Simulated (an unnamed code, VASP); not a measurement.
## One calculation of Re, two programs

```
Re
1.0
     2.77482    0.00000   -0.10170
    -1.38741    2.40307   -0.12542
    -0.16435   -0.32892    4.48422
Re
2
Direct
  0.33333 0.66667 0.25000
  0.66667 0.33333 0.75000
```

Change from the starting cell: engineering shear strain xz -0.0733, engineering shear strain yz -0.1467.

Alike in both runs: task single point; functional PBE; k mesh 18 × 18 × 10; occupations gaussian, width 0.15 eV; no spin polarisation.

```csv
,VASP,unnamed code
version,VASP 6.6.1,unnamed code
potentials or method,"VASP PAW PBE potentials, release 64 (Re)","scalar-relativistic, plane waves, PAW"
plane-wave cutoff (eV),520,420
valence electrons in the cell,14,30
```

```tsv
	VASP	unnamed code	unnamed code less VASP
gap on the k mesh at the Fermi level (eV)	none	none	-
pressure (GPa)	6.7	7.2	+0.52
traceless stress, the component that is largest in VASP (GPa)	19.68	20.01	+0.327
rms of the force components (eV/Å)	0.188	0.203	+0.0148
```

Atom by atom the forces differ by 0.015 eV/Å (rms over components). A gap of «none» marks a metal or a gap that the smearing closes. VASP's potentials hold 14 valence electrons a cell and the unnamed code's 30, so a difference there can come from the potentials and not from the codes.

Neither program's run includes spin-orbit coupling.

Cost of the runs:

- unnamed code: 101 s of wall time on 1 thread of an Arm Neoverse N1, started by `dft run input.yaml --threads 1 --pin off --max-ram 2048MiB --backend cpu --events-out ev --progress --plain --runs-dir out`.

Each time is that of a single run on a shared host, so it is rough. A run may also have computed things that aren't shown. The unnamed code was a development build. These times show the scale of the cost.
